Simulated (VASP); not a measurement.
Input of a VASP 6.6.1 run:

INCAR

```
SYSTEM = MgCdSeS2
PREC     = Accurate       ! precision mode
ENCUT    = 520            ! plane-wave cutoff, eV
EDIFF    = 1E-6           ! SCF threshold, eV
ISMEAR   = 0              ! smearing method
SIGMA    = 0.1            ! smearing width, eV
LREAL    = .False.        ! projectors in reciprocal space
LASPH    = .True.         ! aspherical terms in the spheres
NELM     = 80             ! most SCF steps
ALGO     = Normal         ! electronic algorithm
ISIF     = 2              ! what is computed and relaxed
LWAVE    = .False.        ! write WAVECAR
LCHARG   = .True.         ! write CHGCAR
GGA      = PE             ! functional
LELF     = .True.         ! ELF
LVHAR    = .True.       
NBANDS   = 24             ! bands
```

File KPOINTS:

```
regular mesh
0
Gamma
  10 10 10
  0 0 0
```

File POSCAR:

```
MgCdSeS2
1.0
   -2.5308093648      3.0417307422      4.7589281384
    2.5308093648     -3.0417307422      4.7589281384
    2.5308093648      3.0417307422     -4.7589281384
Mg Cd Se S
1 1 1 2
Direct
    0.0000000000      0.5000000000      0.5000000000
    0.5000000000      0.5000000000      0.0000000000
    0.0000000000      0.0000000000      0.0000000000
    0.7442980911      0.7442980911      0.0000000000
    0.2557019089      0.2557019089      0.0000000000
```

Potentials or basis: VASP PAW PBE potentials, release 64 (Mg, Cd, Se, S).

The run is started by

```bash
$ cat potpaw_PBE.64/Mg/POTCAR potpaw_PBE.64/Cd/POTCAR potpaw_PBE.64/Se/POTCAR potpaw_PBE.64/S/POTCAR > POTCAR
$ mpirun -np 1 vasp_std > vasp.out
```

Q: What does it give for the band gap on the k mesh?

A: Zero (bands 16 and 17 overlap by 0.14 eV).

Q: What does it give for the largest force?

A: 0.090 eV/Å.

Q: Estimate the pressure.

A: 0.1 GPa.

Forces in eV/Å, atoms in the order of the input:
```
Mg   0.000  0.000  0.000
Cd   0.000  0.000  0.000
Se   0.000  0.000  0.000
S    0.000  0.000  0.090
S    0.000  0.000 -0.090
```

Caveat: semilocal functionals underestimate gaps, and a narrow one can read as zero.

The PBE single point behind this (5 atoms in its input) took 6.7 min of wall time on one MPI rank of Intel Xeon 6975P-C (Granite Rapids). The host was shared with other jobs.
